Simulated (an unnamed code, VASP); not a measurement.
**Two plane-wave programs on MgI2**

```xyz
3
Lattice="4.1400 0.0000 0.0000 -2.0700 3.5853 0.0000 0.0000 0.0000 6.8800" Properties=species:S:1:pos:R:3 pbc="T T T"
I     2.0700    1.1951    5.1600
I     0.0000    2.3902    1.7200
Mg    0.0000    0.0000    0.0000
```

Alike in both runs: task relaxation of cell and atoms; functional BLYP; k mesh 8 × 8 × 4; occupations fermi-dirac, width 0.05 eV; no spin polarisation.

|  | VASP | unnamed code |
| --- | --- | --- |
| version | VASP 6.6.1 | unnamed code |
| potentials or method | VASP PAW PBE potentials, release 64 (I, Mg) | unnamed-code PAW |
| plane-wave cutoff (eV) | 600 | 420 |
| valence electrons in the cell | 16 | 44 |

```csv
,VASP,unnamed code,unnamed code less VASP
"gap on the k mesh at the Fermi level, each at its own relaxed structure (eV)",3.61,3.64,+0.029
relaxed volume (Å³/atom),50.00,52.64,+2.649
relaxed cell length with the largest relative difference (Å),9.322,9.811,+0.4890
```

VASP's potentials were made for PBE, not for BLYP. One of these differences is far larger than is usual between the two programs; its cause wasn't traced. VASP's potentials hold 16 valence electrons a cell and the unnamed code's 44, so a difference there can come from the potentials and not from the codes.

Neither program's run includes spin-orbit coupling. Noted on VASP's run: the volume moved by over 15 %. Noted on the unnamed code's run: the volume moved by over 15 %; the plane-wave basis is chosen anew once the cell has moved, so the energies of steps on either side of that aren't comparable.

How long it took:

- unnamed code: 65 s of wall time on 2 threads of an Arm Neoverse V2, started by `dft run input.yaml --threads 2 --pin off --max-ram 5632MiB --backend cpu --events-out ev --progress --plain --runs-dir out`.

Each time is that of a single run on a host shared with other jobs, which can slow it. The unnamed code's time covers its whole relaxation, of 20 steps. The unnamed code was a development build. These times show the scale of the cost.
